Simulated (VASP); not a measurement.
CdTe:

```
Cd Te
1.0
     0.00000    3.28211    3.28211
     3.28211    0.00000    3.28211
     3.28211    3.28211    0.00000
Cd Te
1 1
Cartesian
  0.0000 0.0000 0.0000
  4.9232 4.9232 4.9232
```

| Quantity | Value |
| --- | --- |
| Program | VASP 6.6.1 |
| Task | relaxation of cell and atoms |
| Functional | LDA |
| Potentials or basis | VASP PAW LDA potentials, release 64 (Cd, Te) |
| Cutoff | 500 eV |
| k mesh | 8 × 8 × 8 |
| Occupations | gaussian, width 0.02 eV |
| Spin | no spin polarisation |

At the start: pressure -2.6 GPa; volume 35.36 Å³/atom.

Question: Where does the relaxation end?

Answer: Over 3 steps the energy falls by 19.5 meV/atom and the volume is 33.09 Å³/atom (-6.4 %); space group F-43m (No. 216, to 0.1 Å) before and after.

The path:
```csv
step,energy change (eV),largest force (eV/Å),pressure (GPa),volume (Å³)
1,0.0000,0.0000,-2.60,70.71
2,-0.0359,0.0000,0.87,65.00
3,-0.0390,0.0000,0.00,66.18
```

Final structure:
```xyz
2
Lattice="0.0000 3.2105 3.2105 3.2105 0.0000 3.2105 3.2105 3.2105 0.0000" Properties=species:S:1:pos:R:3 pbc="T T T"
Cd    0.0000    0.0000    0.0000
Te    4.8158    4.8158    4.8158
```

Timing: the LDA cell relaxation behind this (2 atoms in its input) took 76 s of wall time on one MPI rank of Intel Xeon 8481C. Launch command: `mpirun -np 1 vasp_std > vasp.out`. The host was shared, so the time is rough.
